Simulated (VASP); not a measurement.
# KMn (Fm-3m) in VASP: single point with r2SCAN

Aim: the single point of KMn with r2SCAN.

Program: VASP 6.6.1. These are calculated values, not measurements. Logs are shortened: lines on timing, memory, paths and dates and some standing lists are left out, and cuts for length are marked.

## Step 1: The cell of the first run

It takes space group Fm-3m (No. 225, cubic). Conventional cell: a = 6.005 Å, b = 6.005 Å, c = 6.005 Å, α = 90.00°, β = 90.00°, γ = 90.00°. K (site symmetry m-3m) has 6 Mn at 3.00 Å within 4.0 Å. Within 4.0 Å of Mn (site symmetry m-3m) lie 6 K at 3.00 Å.

## Step 2: Single point, r2SCAN

File POSCAR:

```
KMn
1.0
    0.0000000000      3.0023680000      3.0023680000
    3.0023680000      0.0000000000      3.0023680000
    3.0023680000      3.0023680000      0.0000000000
K Mn
1 1
Direct
    0.0000000000      0.0000000000      0.0000000000
    0.5000000000      0.5000000000      0.5000000000
```

File INCAR.step1:

```
SYSTEM = KMn
PREC = Accurate
ENCUT = 550
ISMEAR = 1
SIGMA = 0.0549
LREAL = .FALSE.
LASPH = .TRUE.
NELM = 120
NBANDS = 18
GGA = PE
ALGO = Normal
EDIFF = 1E-5
LWAVE = .TRUE.
LCHARG = .FALSE.
GGA_COMPAT = .FALSE.
```

File INCAR.step2:

```
SYSTEM = KMn
PREC = Accurate
ENCUT = 550
EDIFF = 1E-6
ISMEAR = 1
SIGMA = 0.0549
LREAL = .FALSE.
LASPH = .TRUE.
NELM = 120
ALGO = Normal
ISIF = 2
LWAVE = .FALSE.
LCHARG = .FALSE.
METAGGA = R2SCAN
LMIXTAU = .TRUE.
NBANDS = 18
ISTART = 1
GGA_COMPAT = .FALSE.
```

File KPOINTS:

```
Automatic mesh
0
G
  7 7 7
  0 0 0
```

Potentials or basis: VASP PAW PBE potentials, release 64 (K_sv, Mn_pv).

Command:

```console
$ cat potpaw_PBE.64/K_sv/POTCAR potpaw_PBE.64/Mn_pv/POTCAR > POTCAR
$ cp INCAR.step1 INCAR
$ mpirun -np 1 vasp_std > vasp.out
$ cp INCAR.step2 INCAR
$ mpirun -np 1 vasp_std > vasp.out
```

OUTCAR:

```text
SYSTEM = KMn
   PREC = Accurate
   ENCUT = 550
   EDIFF = 1E-6
   ISMEAR = 1
   LREAL = .FALSE.
   LASPH = .TRUE.
   NELM = 120
   ISIF = 2
   METAGGA = R2SCAN
   ISTART = 1

 ion  position               nearest neighbor table
   1  0.000  0.000  0.000-   2 3.00   2 3.00   2 3.00   2 3.00   2 3.00   2 3.00
   2  0.500  0.500  0.500-   1 3.00   1 3.00   1 3.00   1 3.00   1 3.00   1 3.00

  LATTYP: Found a face centered cubic cell.
 ALAT       =     6.0047360000

  Lattice vectors:

 A1 = (   0.0000000000,   3.0023680000,   3.0023680000)
 A2 = (   3.0023680000,   0.0000000000,   3.0023680000)
 A3 = (   3.0023680000,   3.0023680000,   0.0000000000)

Analysis of symmetry for initial positions (statically):
=====================================================================
 Subroutine PRICEL returns:
 Original cell was already a primitive cell.

 Routine SETGRP: Setting up the symmetry group for a
 face centered cubic supercell.

 Subroutine GETGRP returns: Found 48 space group operations
 (whereof 48 operations were pure point group operations)
 out of a pool of 48 trial point group operations.

The static configuration has the point symmetry O_h .

Analysis of symmetry for dynamics (positions and initial velocities):
=====================================================================
 Subroutine PRICEL returns:
 Original cell was already a primitive cell.

 Routine SETGRP: Setting up the symmetry group for a
 face centered cubic supercell.

 Subroutine GETGRP returns: Found 48 space group operations
 (whereof 48 operations were pure point group operations)
 out of a pool of 48 trial point group operations.

The dynamic configuration has the point symmetry O_h .

 Subroutine INISYM returns: Found 48 space group operations
 (whereof 48 operations are pure point group operations),
 and found     1 'primitive' translations

----------------------------------------------------------------------------------------

                                     Primitive cell

  volume of cell :      54.1280

  direct lattice vectors                    reciprocal lattice vectors
     0.000000000  3.002368000  3.002368000    -0.166535215  0.166535215  0.166535215
     3.002368000  0.000000000  3.002368000     0.166535215 -0.166535215  0.166535215
     3.002368000  3.002368000  0.000000000     0.166535215  0.166535215 -0.166535215

  length of vectors
     4.245989545  4.245989545  4.245989545     0.288447453  0.288447453  0.288447453

  position of ions in fractional coordinates (direct lattice)
     0.000000000  0.000000000  0.000000000
[... 72 lines left out ...]
   NELM   =    120;   NELMIN=  2; NELMDL=  0     # of ELM steps
   EDIFF  = 0.1E-05   stopping-criterion for ELM
   LREAL  =      F    real-space projection
   EDIFFG = 0.1E-04   stopping-criterion for IOM
   NSW    =      0    number of steps for IOM
   IBRION =     -1    ionic relax: 0-MD 1-quasi-New 2-CG
   NFREE  =      0    steps in history (QN), initial steepest desc. (CG)
   ISIF   =      2    stress and relaxation
   ISYM   =      2    0-nonsym 1-usesym 2-fastsym
   POTIM  = 0.5000    time-step for ionic-motion
   TEBEG  =    0.0;   TEEND  =   0.0 temperature during run
   PSTRESS=    0.0 pullay stress
   NELECT =      22.0000    total number of electrons
   NUPDOWN=      -1.0000    fix difference up-down
   EMIN   =  10.00;   EMAX   =-10.00  energy-range for DOS
   EFERMI =   0.00;   METHOD = LEGACY
   ISMEAR =     1;   SIGMA  =   0.05  broadening in eV -4-tet -1-fermi 0-gaus
   EFERMI_NEDOS =   21; number of points for ismear=-14 and -15
   IALGO  =     38    algorithm
   IMIX   =      4    mixing-type and parameters
     AMIX     =   0.40;   BMIX     =  1.00
     AMIX_MAG =   1.60;   BMIX_MAG =  1.00
  volume/ion in A,a.u.               =      27.06       182.64
  Fermi-wavevector in a.u.,A,eV,Ry     =   1.212668  2.291610 20.008223  1.470563
  Thomas-Fermi vector in A             =   2.348144
   LORBIT       =      0    0 simple, 1 ext, 2 COOP (PROOUT), +10 PAW based schemes
   METAGGA = R2SCAN    functional components
   LHFCALC =     F    Hartree Fock is set to
   AEXX    =    0.0000 exact exchange contribution
   IVDW    =     0    specifies the selected vdW correction
   LEPSILON=     F    determine dielectric tensor
   LRPA    =     F    only Hartree local field effects (RPA)
 non-spin polarized calculation
 Methfessel and Paxton  Order N= 1 SIGMA  =   0.05
  energy-cutoff  :      550.00
  volume of cell :       54.13
 maximum number of plane-waves:      1600
   NGX = 17   NGY = 17   NGZ = 17

 number of electron      21.9999996 magnetization

 Free energy of the ion-electron system (eV)
  ---------------------------------------------------
  ext. energy  EPLUGINS =         0.00000000
  ---------------------------------------------------
  free energy    TOTEN  =       -13.83854948 eV

  energy without entropy =      -13.83939867  energy(sigma->0) =      -13.83883254

 E-fermi :   1.9208     XC(G=0):  -9.3810

 val. band max:        1.9199530074   @ k =   0.4286   0.4286   0.0000
 cond. band min:       1.9653605838   @ k =   0.1429   0.1429   0.0000
 fundamental gap:      0.0454075764
 Fermi energy:         1.9208070372

 k-point     1 :       0.0000    0.0000    0.0000
  band No.  band energies     occupation
      1     -46.9318      2.00000
      2     -46.9318      2.00000
      3     -46.9313      2.00000
      4     -29.3253      2.00000
      5     -12.0594      2.00000
      6     -12.0594      2.00000
[... 397 lines left out ...]
      5     -12.2394      2.00000
      6     -12.2309      2.00000
[... 10 lines left out ...]
     17       9.6026      0.00000
     18      10.4008      0.00000

------------------------ aborting loop because EDIFF is reached ----------------------------------------

  FORCE on cell =-STRESS in cart. coord.  units (eV):
  Direction    XX          YY          ZZ          XY          YZ          ZX
  --------------------------------------------------------------------------------------
  -------------------------------------------------------------------------------------
  Total        1.3077295      1.3077295      1.3077295     -0.0000000      0.0000000      0.0000000
  in kB       38.7085364     38.7085364     38.7085364     -0.0000000      0.0000000      0.0000000
  external PRESSURE =      38.7085364 kB  Pullay stress =       0.0000000 kB

 VOLUME and BASIS-vectors are now :
 -----------------------------------------------------------------------------
  energy-cutoff  :      550.00
  volume of cell :       54.13
      direct lattice vectors                 reciprocal lattice vectors
     0.000000000  3.002368000  3.002368000    -0.166535215  0.166535215  0.166535215
     3.002368000  0.000000000  3.002368000     0.166535215 -0.166535215  0.166535215
     3.002368000  3.002368000  0.000000000     0.166535215  0.166535215 -0.166535215

 POSITION                                       TOTAL-FORCE (eV/Angst)
 -----------------------------------------------------------------------------------
      0.00000      0.00000      0.00000        -0.000000     -0.000000      0.000000
      3.00237      3.00237      3.00237         0.000000      0.000000     -0.000000
 -----------------------------------------------------------------------------------
    total drift:                                0.000000     -0.000000      0.000000

  FREE ENERGIE OF THE ION-ELECTRON SYSTEM (eV)
  ---------------------------------------------------
  free  energy   TOTEN  =       -13.8385494815 eV

  energy  without entropy=      -13.8393986682  energy(sigma->0) =      -13.83883254
```

OUTCAR.step1:

```text
SYSTEM = KMn
   PREC = Accurate
   ENCUT = 550
   ISMEAR = 1
   LREAL = .FALSE.
   LASPH = .TRUE.
[... 634 lines left out ...]
      0.00000      0.00000      0.00000         0.000000      0.000000      0.000000
      3.00237      3.00237      3.00237        -0.000000     -0.000000     -0.000000
 -----------------------------------------------------------------------------------
    total drift:                                0.000000     -0.000000      0.000000

  FREE ENERGIE OF THE ION-ELECTRON SYSTEM (eV)
  ---------------------------------------------------
  free  energy   TOTEN  =        -3.8646431006 eV

  energy  without entropy=       -3.8618482963  energy(sigma->0) =       -3.86371150
```

OSZICAR.step1:

```text
N       E                     dE             d eps       ncg     rms          rms(c)
DAV:   1     0.182274649279E+03    0.18227E+03   -0.13080E+04   744   0.133E+03
DAV:   2     0.355808958701E+01   -0.17872E+03   -0.17425E+03   726   0.355E+02
DAV:   3    -0.405019439004E+01   -0.76083E+01   -0.75236E+01   876   0.762E+01
DAV:   4    -0.438210788585E+01   -0.33191E+00   -0.33005E+00  1136   0.116E+01
DAV:   5    -0.438418018564E+01   -0.20723E-02   -0.20713E-02   852   0.888E-01    0.130E+01
DAV:   6    -0.671370763569E+01   -0.23295E+01   -0.30173E+01   772   0.300E+01    0.181E+01
DAV:   7    -0.385184532859E+01    0.28619E+01   -0.19410E+01   772   0.222E+01    0.400E+00
DAV:   8    -0.387628012995E+01   -0.24435E-01   -0.22898E-01   888   0.261E+00    0.259E+00
DAV:   9    -0.386495665948E+01    0.11323E-01   -0.99625E-02   864   0.168E+00    0.345E-01
DAV:  10    -0.386462626686E+01    0.33039E-03   -0.24378E-03   830   0.369E-01    0.141E-01
DAV:  11    -0.386466353258E+01   -0.37266E-04   -0.22754E-04  1086   0.872E-02    0.525E-02
DAV:  12    -0.386464294882E+01    0.20584E-04   -0.69801E-05   880   0.611E-02    0.210E-02
DAV:  13    -0.386464310060E+01   -0.15178E-06   -0.16141E-05   436   0.217E-02
   1 F= -.38646431E+01 E0= -.38637115E+01  d E =-.279480E-02
```

It took 54 s on 1 thread of Intel Xeon Platinum 8375C at 2.90GHz (Ice Lake), shared host; peak memory 0.19 GiB.

What came out:

| Item | Value |
| --- | --- |
| Free energy | -13.8385 eV |
| Pressure | 3.9 GPa |
| Band gap on the k mesh | zero (bands 11 and 12 overlap by 0.29 eV) |

Levels at points of the mesh, in eV from the Fermi level:
```csv
k point,band 9,band 10,band 11,band 12,band 13,band 14
"(0.00, 0.00, 0.00)",-0.59,-0.59,-0.09,-0.09,-0.09,6.82
```

Caveat: the cell stands under pressure; the PAW data sets were made with another functional, which shifts forces and pressure a little; the run has no spin polarisation. Spin polarisation is off, so any magnetic state and its effect on volume and gap are missing.

The gap in the log of VASP goes by the Fermi energy; the results here count the filled bands.